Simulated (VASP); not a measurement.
# MoRu5 (P-6m2) in VASP: single point with PBEsol

Aim: the single point of MoRu5 with PBEsol.

All numbers are computed with VASP 6.6.1; they aren't measurements. Logs are shortened: lines on timing, memory, paths and dates and some standing lists are left out, and cuts for length are marked.

### Step 1. The cell of the first run

The structure is hexagonal, space group P-6m2 (No. 187). Conventional cell: a = 2.738 Å, b = 2.738 Å, c = 13.035 Å, α = 90.00°, β = 90.00°, γ = 120.00°. Mo (site symmetry -6m2) has 6 Ru at 2.74 Å and 6 Mo at 2.74 Å within 3.6 Å. Within 3.5 Å of Ru (site symmetry -6m2) lie 12 Ru at 2.65 to 2.74 Å. Ru (site symmetry 3m) has 9 Ru at 2.67 to 2.74 Å and 3 Mo at 2.74 Å within 3.5 Å. Within 3.5 Å of Ru (site symmetry 3m) lie 12 Ru at 2.65 to 2.74 Å.

### Step 2. Single point, PBEsol

POSCAR

```
MoRu5
1.0
    2.7383420434      0.0000000000      0.0000000000
   -1.3691710217      2.3714737738      0.0000000000
    0.0000000000      0.0000000000     13.0345324126
Mo Ru
1 5
Direct
    0.3333333333      0.6666666667      0.5000000000
    0.6666666667      0.3333333333      0.0000000000
    0.6666666667      0.3333333333      0.3287426822
    0.6666666667      0.3333333333      0.6712573178
    0.3333333333      0.6666666667      0.8367374600
    0.3333333333      0.6666666667      0.1632625400
```

INCAR.step1

```
  PREC = Accurate
  ENCUT = 520
  EDIFF = 1E-7
  ISMEAR = 0
  SIGMA = 0.1
  LREAL = False
  LASPH = True
  NELM = 100
  ALGO = Fast
  ISIF = 2
  LWAVE = False
  LCHARG = True
  LMAXMIX = 4
  GGA = PS
  NBANDS = 51
```

KPOINTS.step1

```
regular mesh
0
Gamma
  18 18 4
```

INCAR.step2

```
  PREC = Accurate
  ENCUT = 520
  EDIFF = 1E-7
  ISMEAR = -5
  SIGMA = 0.1
  LREAL = False
  LASPH = True
  NELM = 100
  ALGO = Fast
  ISIF = 2
  LWAVE = False
  LCHARG = False
  LMAXMIX = 4
  GGA = PS
  LORBIT = 11
  NBANDS = 51
  NEDOS = 1001
  ICHARG = 11
```

KPOINTS.step2

```
regular mesh
0
Gamma
  27 27 6
```

Potentials or basis: VASP PAW PBE potentials, release 64 (Mo_sv, Ru_pv).

Run with:

```
$ cat potpaw_PBE.64/Mo_sv/POTCAR potpaw_PBE.64/Ru_pv/POTCAR > POTCAR
$ cp INCAR.step1 INCAR
$ cp KPOINTS.step1 KPOINTS
$ mpirun -np 1 vasp_std > vasp.out
$ cp INCAR.step2 INCAR
$ cp KPOINTS.step2 KPOINTS
$ mpirun -np 1 vasp_std > vasp.out
```

OUTCAR:

```text
PREC = Accurate
   ENCUT = 520
   EDIFF = 1E-7
   ISMEAR = -5
   LREAL = False
   LASPH = True
   NELM = 100
   ISIF = 2
   GGA = PS
   LORBIT = 11
   ICHARG = 11

 ion  position               nearest neighbor table
   1  0.333  0.667  0.500-   3 2.74   4 2.74   3 2.74   4 2.74   3 2.74   4 2.74
   2  0.667  0.333  0.000-   5 2.65   6 2.65   5 2.65   6 2.65   5 2.65   6 2.65
   3  0.667  0.333  0.329-   6 2.67   6 2.67   6 2.67   1 2.74   1 2.74   1 2.74
   4  0.667  0.333  0.671-   5 2.67   5 2.67   5 2.67   1 2.74   1 2.74   1 2.74
   5  0.333  0.667  0.837-   2 2.65   2 2.65   2 2.65   4 2.67   4 2.67   4 2.67
   6  0.333  0.667  0.163-   2 2.65   2 2.65   2 2.65   3 2.67   3 2.67   3 2.67

  LATTYP: Found a hexagonal cell.
 ALAT       =     2.7383420434
 C/A-ratio  =     4.7600088689

  Lattice vectors:

 A1 = (   2.7383420434,   0.0000000000,   0.0000000000)
 A2 = (  -1.3691710217,   2.3714737738,   0.0000000000)
 A3 = (   0.0000000000,   0.0000000000,  13.0345324126)

Analysis of symmetry for initial positions (statically):
=====================================================================
 Subroutine PRICEL returns:
 Original cell was already a primitive cell.

 Routine SETGRP: Setting up the symmetry group for a
 hexagonal supercell.

 Subroutine GETGRP returns: Found 12 space group operations
 (whereof 12 operations were pure point group operations)
 out of a pool of 24 trial point group operations.

The static configuration has the point symmetry D_3h.

Analysis of symmetry for dynamics (positions and initial velocities):
=====================================================================
 Subroutine PRICEL returns:
 Original cell was already a primitive cell.

 Routine SETGRP: Setting up the symmetry group for a
 hexagonal supercell.

 Subroutine GETGRP returns: Found 12 space group operations
 (whereof 12 operations were pure point group operations)
 out of a pool of 24 trial point group operations.

The dynamic configuration has the point symmetry D_3h.

 Subroutine INISYM returns: Found 12 space group operations
 (whereof 12 operations are pure point group operations),
 and found     1 'primitive' translations

----------------------------------------------------------------------------------------

                                     Primitive cell

  volume of cell :      84.6450

  direct lattice vectors                    reciprocal lattice vectors
     2.738342043  0.000000000  0.000000000     0.365184474  0.210839355  0.000000000
    -1.369171022  2.371473774  0.000000000     0.000000000  0.421678709  0.000000000
     0.000000000  0.000000000 13.034532413     0.000000000  0.000000000  0.076719284

  length of vectors
     2.738342043  2.738342043 13.034532413     0.421678709  0.421678709  0.076719284

  position of ions in fractional coordinates (direct lattice)
     0.333333333  0.666666667  0.500000000
     0.666666667  0.333333333  0.000000000
     0.666666667  0.333333333  0.328742682
     0.666666667  0.333333333  0.671257318
     0.333333333  0.666666667  0.836737460
     0.333333333  0.666666667  0.163262540

  ion indices of the primitive-cell ions
   primitive index   ion index
                 1           1
                 2           2
                 3           3
                 4           4
                 5           5
                 6           6

----------------------------------------------------------------------------------------

 KPOINTS: regular mesh

Automatic generation of k-mesh.
 Grid dimensions read from file:
 generate k-points for:   27   27    6

 Generating k-lattice:

  Cartesian coordinates                     Fractional coordinates (reciprocal lattice)
     0.013525351  0.007808865  0.000000000     0.037037037 -0.000000000  0.000000000
     0.000000000  0.015617730  0.000000000     0.000000000  0.037037037  0.000000000
     0.000000000  0.000000000  0.012786547     0.000000000  0.000000000  0.166666667

  Length of vectors
     0.015617730  0.015617730  0.012786547

  Shift w.r.t. Gamma in fractional coordinates (k-lattice)
     0.000000000  0.000000000  0.000000000

 TETIRR: Found   4434 inequivalent tetrahedra from    26244

 Subroutine IBZKPT returns following result:
 ===========================================

 Found    300 irreducible k-points:

 Following reciprocal coordinates:
            Coordinates               Weight
  0.000000  0.000000  0.000000      1.000000
  0.037037  0.000000  0.000000      6.000000
  0.074074  0.000000  0.000000      6.000000
  0.111111  0.000000  0.000000      6.000000
  0.148148  0.000000  0.000000      6.000000
  0.185185  0.000000  0.000000      6.000000
[... 16 lines left out ...]
  0.333333  0.037037  0.000000     12.000000
  0.370370  0.037037  0.000000     12.000000
 [... further k-points ...]
   k-points           NKPTS =    300   k-points in BZ     NKDIM =    300   number of bands    NBANDS=     51
   number of dos      NEDOS =   1001   number of ions     NIONS =      6
   total plane-waves  NPLWV =  39200
   dimension x,y,z NGX =    20 NGY =   20 NGZ =   98
   dimension x,y,z NGXF=    40 NGYF=   40 NGZF=  196
   ions per type =               1   5
   NGX,Y,Z   is equivalent  to a cutoff of  12.14, 12.14, 12.50 a.u.
   NGXF,Y,Z  is equivalent  to a cutoff of  24.28, 24.28, 25.00 a.u.
 SYSTEM =  unknown system
   PREC   = accura    normal or accurate (medium, high low for compatibility)
   ISTART =      0    job   : 0-new  1-cont  2-samecut
   ICHARG =     11    charge: 1-file 2-atom 10-const
   ISPIN  =      1    spin polarized calculation?
   LNONCOLLINEAR =      F non collinear calculations
   LSORBIT =      F    spin-orbit coupling
   LASPH  =      T    aspherical Exc in radial PAW
   ENCUT  =  520.0 eV  38.22 Ry    6.18 a.u.   5.09  5.09 24.24*2*pi/ulx,y,z
   NELM   =    100;   NELMIN=  2; NELMDL=  0     # of ELM steps
   EDIFF  = 0.1E-06   stopping-criterion for ELM
   LREAL  =      F    real-space projection
   EDIFFG = 0.1E-05   stopping-criterion for IOM
   NSW    =      0    number of steps for IOM
   IBRION =     -1    ionic relax: 0-MD 1-quasi-New 2-CG
   NFREE  =      0    steps in history (QN), initial steepest desc. (CG)
   ISIF   =      2    stress and relaxation
   ISYM   =      2    0-nonsym 1-usesym 2-fastsym
   POTIM  = 0.5000    time-step for ionic-motion
   TEBEG  =    0.0;   TEEND  =   0.0 temperature during run
   PSTRESS=    0.0 pullay stress
   NELECT =      84.0000    total number of electrons
   NUPDOWN=      -1.0000    fix difference up-down
   EMIN   =  10.00;   EMAX   =-10.00  energy-range for DOS
   EFERMI =   0.00;   METHOD = LEGACY
   ISMEAR =    -5;   SIGMA  =   0.10  broadening in eV -4-tet -1-fermi 0-gaus
   EFERMI_NEDOS =   21; number of points for ismear=-14 and -15
   IALGO  =     68    algorithm
   IMIX   =      4    mixing-type and parameters
     AMIX     =   0.40;   BMIX     =  1.00
     AMIX_MAG =   1.60;   BMIX_MAG =  1.00
  volume/ion in A,a.u.               =      14.11        95.20
  Fermi-wavevector in a.u.,A,eV,Ry     =   1.632929  3.085789 36.279374  2.666459
  Thomas-Fermi vector in A             =   2.724819
   LORBIT       =     11    0 simple, 1 ext, 2 COOP (PROOUT), +10 PAW based schemes
   GGA     = PS    functional components
   LHFCALC =     F    Hartree Fock is set to
   AEXX    =    0.0000 exact exchange contribution
   IVDW    =     0    specifies the selected vdW correction
   LEPSILON=     F    determine dielectric tensor
   LRPA    =     F    only Hartree local field effects (RPA)
 non-spin polarized calculation
 RMM-DIIS sequential band-by-band and
 Fermi weights with tetrahedron method with Bloechl corrections
  energy-cutoff  :      520.00
  volume of cell :       84.65
 maximum number of plane-waves:      2299

 number of electron      84.0000009 magnetization

 Free energy of the ion-electron system (eV)
  ---------------------------------------------------
  ext. energy  EPLUGINS =         0.00000000
  ---------------------------------------------------
  free energy    TOTEN  =       -62.35918175 eV

  energy without entropy =      -62.35918175  energy(sigma->0) =      -62.35918175

 E-fermi :  12.2752     XC(G=0): -14.0551

 val. band max:       12.3214752612   @ k =   0.3704   0.0000   0.0000
 cond. band min:      12.2550032572   @ k =   0.1481   0.1111   0.3333
 fundamental gap:     -0.0664720041
 Fermi energy:        12.2752023571

 k-point     1 :       0.0000    0.0000    0.0000
  band No.  band energies     occupation
      1     -48.3958      2.00000
      2     -31.1889      2.00000
      3     -30.8625      2.00000
      4     -30.5739      2.00000
      5     -30.3996      2.00000
      6     -30.3996      2.00000
[... 43 lines left out ...]
     50      13.4958      0.00000
     51      13.5609      0.00000

 k-point     2 :       0.0370    0.0000    0.0000
  band No.  band energies     occupation
      1     -48.3929      2.00000
      2     -31.1854      2.00000
      3     -30.8616      2.00000
      4     -30.5761      2.00000
      5     -30.4074      2.00000
      6     -30.4025      2.00000
[... 43 lines left out ...]
     50      13.4179      0.00000
     51      13.5822      0.00000

 k-point     3 :       0.0741    0.0000    0.0000
  band No.  band energies     occupation
      1     -48.3843      2.00000
      2     -31.1749      2.00000
      3     -30.8591      2.00000
      4     -30.5836      2.00000
      5     -30.4301      2.00000
      6     -30.4109      2.00000
[... 43 lines left out ...]
     50      13.4484      0.00000
     51      13.5876      0.00000
[... 1027 lines left out ...]
 k-point    23 :       0.3333    0.0370    0.0000
  band No.  band energies     occupation
      1     -48.2189      2.00000
      2     -31.0525      2.00000
      3     -31.0349      2.00000
      4     -30.8626      2.00000
      5     -30.8290      2.00000
      6     -30.6748      2.00000
[... 43 lines left out ...]
     50      14.2225      0.00000
     51      15.0930      0.00000

 k-point    24 :       0.3704    0.0370    0.0000
  band No.  band energies     occupation
      1     -48.2001      2.00000
      2     -31.0802      2.00000
      3     -31.0781      2.00000
      4     -30.9142      2.00000
      5     -30.8285      2.00000
      6     -30.7104      2.00000
[... 43 lines left out ...]
     50      14.8474      0.00000
     51      15.0794      0.00000

 [... further k-points ...]
[... 5 lines left out ...]
  --------------------------------------------------------------------------------------
  -------------------------------------------------------------------------------------
  Total       -5.3353933     -5.3353933     -5.2763972      0.0000000      0.0000000      0.0000000
  in kB     -100.9893424   -100.9893424    -99.8726533      0.0000000      0.0000000      0.0000000
  external PRESSURE =    -100.6171127 kB  Pullay stress =       0.0000000 kB

 VOLUME and BASIS-vectors are now :
 -----------------------------------------------------------------------------
  energy-cutoff  :      520.00
  volume of cell :       84.65
      direct lattice vectors                 reciprocal lattice vectors
     2.738342043  0.000000000  0.000000000     0.365184474  0.210839355  0.000000000
    -1.369171022  2.371473774  0.000000000     0.000000000  0.421678709  0.000000000
     0.000000000  0.000000000 13.034532413     0.000000000  0.000000000  0.076719284

 POSITION                                       TOTAL-FORCE (eV/Angst)
 -----------------------------------------------------------------------------------
     -0.00000      1.58098      6.51727         0.000000     -0.000000      0.000000
      1.36917      0.79049      0.00000         0.000000     -0.000000      0.000000
      1.36917      0.79049      4.28501        -0.000000     -0.000000     -0.082486
      1.36917      0.79049      8.74953         0.000000     -0.000000      0.082486
     -0.00000      1.58098     10.90648        -0.000000      0.000000      0.010732
     -0.00000      1.58098      2.12805        -0.000000      0.000000     -0.010732
 -----------------------------------------------------------------------------------
    total drift:                               -0.000266      0.000154     -0.000000

  FREE ENERGIE OF THE ION-ELECTRON SYSTEM (eV)
  ---------------------------------------------------
  free  energy   TOTEN  =       -62.3591817538 eV

  energy  without entropy=      -62.3591817538  energy(sigma->0) =      -62.35918175

 total charge

# of ion       s       p       d       tot
------------------------------------------
    1        2.393   6.204   3.964  12.562
    2        0.398   6.307   5.916  12.620
    3        0.398   6.296   5.945  12.638
    4        0.398   6.296   5.945  12.638
    5        0.395   6.299   5.920  12.613
    6        0.395   6.299   5.920  12.613
--------------------------------------------------
tot          4.375  37.701  33.608  75.684
```

It took 35 min on 1 thread of Intel Xeon 8259CL, shared host; peak memory 0.94 GiB.

Results:

```yaml
Valence_electrons_inside_the_program's_atomic_spheres: Mo 12.56; Ru 12.62, 12.64, 12.61 (each value once)
```

Caveat: the PAW data sets were made with another functional, which shifts forces and pressure a little.
